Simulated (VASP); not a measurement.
# CsI (R-3m) in VASP: a series of runs

The runs below take CsI through electric field gradients, with LDA.

Everything below comes from runs of VASP 6.6.1. Logs are shortened: lines on timing, memory, paths and dates and some standing lists are left out, and cuts for length are marked.

### 1 The cell of the first run

Symmetry: R-3m, No. 166, trigonal system. Conventional cell: a = 6.491 Å, b = 6.491 Å, c = 7.831 Å, α = 90.00°, β = 90.00°, γ = 120.00°. Cs (site symmetry -3m) has 8 I at 3.92 to 3.97 Å and 6 Cs at 4.57 Å within 5.1 Å. Within 5.1 Å of I (site symmetry -3m) lie 8 Cs at 3.92 to 3.97 Å and 6 I at 4.57 Å.

### 2 Electric field gradients, LDA (equal xy, yz and zx shear strains of -1 %)

Contents of INCAR:

```
PREC = Accurate
ENCUT = 400
EDIFF = 1E-8
ISMEAR = -1
SIGMA = 0.01
LREAL = False
LASPH = True
NELM = 120
ALGO = Normal
ISIF = 2
LWAVE = False
LCHARG = False
GGA = CA
LEFG = True
NBANDS = 15
GGA_COMPAT = False
```

Contents of KPOINTS:

```
regular mesh
0
Gamma
  7 7 7
```

Contents of POSCAR:

```
CsI
1.0
    4.5667000000     -0.0228335000     -0.0228335000
   -0.0228335000      4.5667000000     -0.0228335000
   -0.0228335000     -0.0228335000      4.5667000000
Cs I
1 1
Direct
    0.0000000000      0.0000000000      0.0000000000
    0.5000000000      0.5000000000      0.5000000000
```

Potentials or basis: VASP PAW LDA potentials, release 64 (Cs_sv, I).

Launch:

```
> cat potpaw_LDA.64/Cs_sv/POTCAR potpaw_LDA.64/I/POTCAR > POTCAR
> mpirun -np 1 vasp_std > vasp.out
```

OUTCAR:

```text
PREC = Accurate
   ENCUT = 400
   EDIFF = 1E-8
   ISMEAR = -1
   LREAL = False
   LASPH = True
   NELM = 120
   ISIF = 2
   GGA = CA

 ion  position               nearest neighbor table
   1  0.000  0.000  0.000-
   2  0.500  0.500  0.500-

  LATTYP: Found a trigonal (rhomboedric) cell.
 ALAT       =     4.5668141661
 COS(alpha) =    -0.0099745013

  Lattice vectors:

 A1 = (   4.5667000000,  -0.0228335000,  -0.0228335000)
 A2 = (  -0.0228335000,   4.5667000000,  -0.0228335000)
 A3 = (  -0.0228335000,  -0.0228335000,   4.5667000000)

Analysis of symmetry for initial positions (statically):
=====================================================================
 Subroutine PRICEL returns:
 Original cell was already a primitive cell.

 Routine SETGRP: Setting up the symmetry group for a
 trigonal (rhombohedral) supercell.

 Subroutine GETGRP returns: Found 12 space group operations
 (whereof 12 operations were pure point group operations)
 out of a pool of 12 trial point group operations.

The static configuration has the point symmetry D_3d.

Analysis of symmetry for dynamics (positions and initial velocities):
=====================================================================
 Subroutine PRICEL returns:
 Original cell was already a primitive cell.

 Routine SETGRP: Setting up the symmetry group for a
 trigonal (rhombohedral) supercell.

 Subroutine GETGRP returns: Found 12 space group operations
 (whereof 12 operations were pure point group operations)
 out of a pool of 12 trial point group operations.

The dynamic configuration has the point symmetry D_3d.

 Subroutine INISYM returns: Found 12 space group operations
 (whereof 12 operations are pure point group operations),
 and found     1 'primitive' translations

----------------------------------------------------------------------------------------

                                     Primitive cell

  volume of cell :      95.2302

  direct lattice vectors                    reciprocal lattice vectors
     4.566700000 -0.022833500 -0.022833500     0.218987508  0.001100440  0.001100440
    -0.022833500  4.566700000 -0.022833500     0.001100440  0.218987508  0.001100440
    -0.022833500 -0.022833500  4.566700000     0.001100440  0.001100440  0.218987508

  length of vectors
     4.566814166  4.566814166  4.566814166     0.218993038  0.218993038  0.218993038

  position of ions in fractional coordinates (direct lattice)
     0.000000000  0.000000000  0.000000000
     0.500000000  0.500000000  0.500000000

  ion indices of the primitive-cell ions
   primitive index   ion index
                 1           1
                 2           2

----------------------------------------------------------------------------------------

 KPOINTS: regular mesh

Automatic generation of k-mesh.
 Grid dimensions read from file:
 generate k-points for:    7    7    7

 Generating k-lattice:

  Cartesian coordinates                     Fractional coordinates (reciprocal lattice)
     0.031283930  0.000157206  0.000157206     0.142857143 -0.000000000  0.000000000
     0.000157206  0.031283930  0.000157206    -0.000000000  0.142857143  0.000000000
     0.000157206  0.000157206  0.031283930     0.000000000  0.000000000  0.142857143

  Length of vectors
     0.031284720  0.031284720  0.031284720

  Shift w.r.t. Gamma in fractional coordinates (k-lattice)
     0.000000000  0.000000000  0.000000000

 Subroutine IBZKPT returns following result:
 ===========================================

 Found     44 irreducible k-points:

 Following reciprocal coordinates:
            Coordinates               Weight
  0.000000  0.000000  0.000000      1.000000
  0.142857 -0.000000  0.000000      6.000000
  0.285714 -0.000000  0.000000      6.000000
  0.428571  0.000000  0.000000      6.000000
  0.142857  0.142857 -0.000000      6.000000
  0.285714  0.142857  0.000000     12.000000
[... 16 lines left out ...]
  0.285714  0.285714  0.142857      6.000000
  0.428571  0.285714  0.142857     12.000000
 [... further k-points ...]
   k-points           NKPTS =     44   k-points in BZ     NKDIM =     44   number of bands    NBANDS=     15
   number of dos      NEDOS =    301   number of ions     NIONS =      2
   total plane-waves  NPLWV =  27000
   dimension x,y,z NGX =    30 NGY =   30 NGZ =   30
   dimension x,y,z NGXF=    60 NGYF=   60 NGZF=   60
   ions per type =               1   1
   NGX,Y,Z   is equivalent  to a cutoff of  10.92, 10.92, 10.92 a.u.
   NGXF,Y,Z  is equivalent  to a cutoff of  21.84, 21.84, 21.84 a.u.
 SYSTEM =  unknown system
   PREC   = accura    normal or accurate (medium, high low for compatibility)
   ISTART =      0    job   : 0-new  1-cont  2-samecut
   ICHARG =      2    charge: 1-file 2-atom 10-const
   ISPIN  =      1    spin polarized calculation?
   LNONCOLLINEAR =      F non collinear calculations
   LSORBIT =      F    spin-orbit coupling
   LASPH  =      T    aspherical Exc in radial PAW
   ENCUT  =  400.0 eV  29.40 Ry    5.42 a.u.   7.45  7.45  7.45*2*pi/ulx,y,z
   NELM   =    120;   NELMIN=  2; NELMDL= -5     # of ELM steps
   EDIFF  = 0.1E-07   stopping-criterion for ELM
   LREAL  =      F    real-space projection
   EDIFFG = 0.1E-06   stopping-criterion for IOM
   NSW    =      0    number of steps for IOM
   IBRION =     -1    ionic relax: 0-MD 1-quasi-New 2-CG
   NFREE  =      0    steps in history (QN), initial steepest desc. (CG)
   ISIF   =      2    stress and relaxation
   ISYM   =      2    0-nonsym 1-usesym 2-fastsym
   POTIM  = 0.5000    time-step for ionic-motion
   TEBEG  =    0.0;   TEEND  =   0.0 temperature during run
   PSTRESS=    0.0 pullay stress
   NELECT =      16.0000    total number of electrons
   NUPDOWN=      -1.0000    fix difference up-down
   EMIN   =  10.00;   EMAX   =-10.00  energy-range for DOS
   EFERMI =   0.00;   METHOD = LEGACY
   ISMEAR =    -1;   SIGMA  =   0.01  broadening in eV -4-tet -1-fermi 0-gaus
   EFERMI_NEDOS =   21; number of points for ismear=-14 and -15
   IALGO  =     38    algorithm
   IMIX   =      4    mixing-type and parameters
     AMIX     =   0.40;   BMIX     =  1.00
     AMIX_MAG =   1.60;   BMIX_MAG =  1.00
  volume/ion in A,a.u.               =      47.62       321.32
  Fermi-wavevector in a.u.,A,eV,Ry     =   0.903351  1.707086 11.102942  0.816043
  Thomas-Fermi vector in A             =   2.026666
   LORBIT       =      0    0 simple, 1 ext, 2 COOP (PROOUT), +10 PAW based schemes
   GGA     = CA    functional components
   LHFCALC =     F    Hartree Fock is set to
   AEXX    =    0.0000 exact exchange contribution
   IVDW    =     0    specifies the selected vdW correction
   LEPSILON=     F    determine dielectric tensor
   LRPA    =     F    only Hartree local field effects (RPA)
 non-spin polarized calculation
  energy-cutoff  :      400.00
  volume of cell :       95.23
 maximum number of plane-waves:      1755
 NGX is ok and might be reduce to    30
   NGX = 15   NGY = 15   NGZ = 15

 number of electron      16.0000007 magnetization

 Free energy of the ion-electron system (eV)
  ---------------------------------------------------
  ext. energy  EPLUGINS =         0.00000000
  ---------------------------------------------------
  free energy    TOTEN  =        -6.14200010 eV

  energy without entropy =       -6.14200010  energy(sigma->0) =       -6.14200010

 E-fermi :   0.8438     XC(G=0):  -8.0818

 val. band max:        0.6300637509   @ k =  -0.4286   0.4286   0.0000
 cond. band min:       4.1928042606   @ k =   0.0000   0.0000   0.0000
 fundamental gap:      3.5627405097
 Fermi energy:         0.8437709679

 k-point     1 :       0.0000    0.0000    0.0000
  band No.  band energies     occupation
      1     -19.6779      2.00000
      2     -10.0655      2.00000
      3      -6.3820      2.00000
      4      -6.3721      2.00000
      5      -6.3721      2.00000
      6       0.5647      2.00000
      7       0.5647      2.00000
      8       0.5653      2.00000
      9       4.1928      0.00000
     10       4.6193      0.00000
     11       4.6193      0.00000
     12       8.2716      0.00000
     13       8.3577      0.00000
     14       8.3577      0.00000
     15      10.7769      0.00000

 k-point     2 :       0.1429   -0.0000    0.0000
  band No.  band energies     occupation
      1     -19.6730      2.00000
      2     -10.0669      2.00000
      3      -6.4097      2.00000
      4      -6.3656      2.00000
      5      -6.3599      2.00000
      6       0.1747      2.00000
      7       0.5317      2.00000
      8       0.5381      2.00000
      9       4.6562      0.00000
     10       4.7419      0.00000
     11       5.0815      0.00000
     12       8.2357      0.00000
     13       8.2639      0.00000
     14       8.4269      0.00000
     15       9.7599      0.00000

 k-point     3 :       0.2857   -0.0000    0.0000
  band No.  band energies     occupation
      1     -19.6621      2.00000
      2     -10.0719      2.00000
      3      -6.4771      2.00000
      4      -6.3363      2.00000
      5      -6.3322      2.00000
      6      -0.4904      2.00000
      7       0.4549      2.00000
      8       0.4762      2.00000
      9       5.0896      0.00000
     10       5.6280      0.00000
     11       6.1792      0.00000
     12       8.1907      0.00000
     13       8.2366      0.00000
     14       8.4373      0.00000
     15       8.6694      0.00000
[... 343 lines left out ...]
 k-point    23 :       0.2857    0.2857    0.1429
  band No.  band energies     occupation
      1     -19.6429      2.00000
      2      -9.9892      2.00000
      3      -6.5999      2.00000
      4      -6.4903      2.00000
      5      -6.3760      2.00000
      6      -0.3069      2.00000
      7      -0.0571      2.00000
      8       0.2779      2.00000
      9       5.7493      0.00000
     10       6.2309      0.00000
     11       6.7902      0.00000
     12       7.2433      0.00000
     13       7.4197      0.00000
     14       8.0103      0.00000
     15      10.0113      0.00000

 k-point    24 :       0.4286    0.2857    0.1429
  band No.  band energies     occupation
      1     -19.6348      2.00000
      2      -9.9502      2.00000
      3      -6.6639      2.00000
      4      -6.5688      2.00000
      5      -6.3661      2.00000
      6      -0.4702      2.00000
      7      -0.1038      2.00000
      8       0.3450      2.00000
      9       5.5420      0.00000
     10       6.1465      0.00000
     11       6.7102      0.00000
     12       7.2695      0.00000
     13       8.0899      0.00000
     14       8.6012      0.00000
     15       9.8825      0.00000

 [... further k-points ...]

------------------------ aborting loop because EDIFF is reached ----------------------------------------

  FORCE on cell =-STRESS in cart. coord.  units (eV):
  Direction    XX          YY          ZZ          XY          YZ          ZX
  --------------------------------------------------------------------------------------
  -------------------------------------------------------------------------------------
  Total       -0.8071632     -0.8071632     -0.8071632      0.0318748      0.0318748      0.0318748
  in kB      -13.5799181    -13.5799181    -13.5799181      0.5362692      0.5362692      0.5362692
  external PRESSURE =     -13.5799181 kB  Pullay stress =       0.0000000 kB

 VOLUME and BASIS-vectors are now :
 -----------------------------------------------------------------------------
  energy-cutoff  :      400.00
  volume of cell :       95.23
      direct lattice vectors                 reciprocal lattice vectors
     4.566700000 -0.022833500 -0.022833500     0.218987508  0.001100440  0.001100440
    -0.022833500  4.566700000 -0.022833500     0.001100440  0.218987508  0.001100440
    -0.022833500 -0.022833500  4.566700000     0.001100440  0.001100440  0.218987508

 POSITION                                       TOTAL-FORCE (eV/Angst)
 -----------------------------------------------------------------------------------
      0.00000      0.00000      0.00000         0.000000      0.000000      0.000000
      2.26052      2.26052      2.26052        -0.000000     -0.000000      0.000000
 -----------------------------------------------------------------------------------
    total drift:                                0.000000     -0.000000     -0.000000

  FREE ENERGIE OF THE ION-ELECTRON SYSTEM (eV)
  ---------------------------------------------------
  free  energy   TOTEN  =        -6.1420001025 eV

  energy  without entropy=       -6.1420001025  energy(sigma->0) =       -6.14200010

 Electric field gradients (V/A^2)
---------------------------------------------------------------------
 ion       V_xx      V_yy      V_zz      V_xy      V_xz      V_yz
---------------------------------------------------------------------
   1       0.000     0.000    -0.000    -3.129    -3.129    -3.129
   2       0.000     0.000    -0.000    -1.388    -1.388    -1.388
---------------------------------------------------------------------

 Electric field gradients after diagonalization (V/A^2)
 (convention: |V_zz| > |V_xx| > |V_yy|)
----------------------------------------------------------------------
 ion       V_xx      V_yy      V_zz     asymmetry (V_yy - V_xx)/ V_zz
----------------------------------------------------------------------
   1       3.129     3.129    -6.258       0.000
   2       1.388     1.388    -2.777       0.000
----------------------------------------------------------------------

           NMR quadrupolar parameters

 Cq : quadrupolar parameter    Cq=e*Q*V_zz/h
 eta: asymmetry parameters     (V_yy - V_xx)/ V_zz
 Q  : nuclear electric quadrupole moment in mb (millibarn)
----------------------------------------------------------------------
 ion       Cq(MHz)       eta       Q (mb)
----------------------------------------------------------------------
   1      -0.015       0.000       1.000
   2      -0.007       0.000       1.000
----------------------------------------------------------------------
```

It took 55 s on 1 thread of Intel Xeon 8259CL, shared host; peak memory 0.17 GiB.

Results:

```yaml
Free_energy: -6.1420 eV
Pressure: -1.4 GPa
Band_gap_on_the_k_mesh: 3.56 eV (least direct gap 3.63 eV)
Largest_electric_field_gradient_by_atom: Cs -6.3; I -2.8 V/Å²
```

Levels at points of the mesh, in eV from the valence-band top:
```
           k point  band 6  band 7  band 8  band 9  band 10  band 11
(0.00, 0.00, 0.00)   -0.07   -0.07   -0.06    3.56     3.99     3.99
```

Electric field gradients, principal values (V/Å²):
```csv
atom,least,middle,greatest (by size)
1 Cs,3.129,3.129,-6.258
2 I,1.388,1.388,-2.777
```

Caveat: the cell differs from its parent crystal (equal xy, yz and zx shear strains of -1 %); without QUAD_EFG the Cq values of the log hold for a quadrupole moment of 1 mb, not for the nuclei; spin-orbit coupling is left out, which moves the levels of the heavy elements; an odd mesh through Γ misses points on the zone boundary, where band edges can lie.

(Continued in part 2 of 2.)
